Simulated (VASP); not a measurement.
## BN: elastic constants with PBEsol

The system is BN.

```
CELL_PARAMETERS angstrom
0.00000 3.56962 2.16780
1.25244 0.00000 2.16780
1.25244 3.56962 0.00000
ATOMIC_POSITIONS crystal
B 0.00007 0.00007 0.99993
N 0.66663 0.66663 0.33337
```

```
Program                   : VASP 6.6.1
Task                      : elastic constants
Functional                : PBEsol
Potentials or basis       : VASP PAW PBE potentials, release 64 (B, N)
Cutoff                    : 600 eV
k mesh                    : 2 × 2 × 2
Occupations               : gaussian, width 0.01 eV
Spin                      : no spin polarisation
Dipole correction         : no
Ions in elastic constants : relaxed
Further INCAR settings    : ALGO = Normal; EDIFF = 1e-08; NBANDS = 11; IBRION = 6; POTIM = 0.015; NSW = 1; ISIF = 3
```

The voigt bulk modulus is 247 GPa. The highest phonon frequency at Γ, LO-TO splitting left out is 1456 cm⁻¹.

Phonon frequencies in cm⁻¹ (negative: imaginary):
```tsv
q point	frequencies
(0.000, 0.000, 0.000)	0 0 0 841 1456 1456
```

Elastic tensor in Voigt notation (GPa, in the Cartesian axes of the cell as first typed):
```
899   7 192   0   0   0
  7  26   1   0   0   0
192   1 902   0   0   0
  0   0   0  -3   0   0
  0   0   0   0 355   0
  0   0   0   0   0  -3
```

Clamped-ion elastic tensor (GPa):
```
937   7 154   0   0   0
  7  26   1   0   0   0
154   1 940   0   0   0
  0   0   0  -3   0   0
  0   0   0   0 393   0
  0   0   0   0   0  -3
```

Wall time 49 s on 1 thread of Intel(R) Xeon(R) Platinum 8488C (Sapphire Rapids) (shared host), peak memory 0.15 GiB.

On the elastic constants: the pressures along x, y and z are 13.4, 2.0 and 13.3 GPa, from the first "in kB" line of OUTCAR. VASP's IBRION = 6 tables leave the pressure out of the nine constants of the upper-left block (C11, C12, …, C33). This is a convention, and it matters only for a stressed cell: the moduli and the test of stability need the slopes of stress against strain, which include it. So each of those nine had the mean of the pressures along its two axes added, and the others, such as C44, are unchanged. For a stress that isn't hydrostatic this is approximate, and the constants may still be off by about 11 GPa. That makes C11 899 GPa in place of 886, and the Voigt bulk modulus 247 GPa in place of 238.

Caveat: the k points lie up to 1.51 Å⁻¹ apart; the cell is under stress, which shifts elastic constants; the elastic tensor has a negative eigenvalue, so either the cell is unstable as it stands or the mesh is too thin; the PAW data sets were made with another functional, which shifts forces and pressure a little.
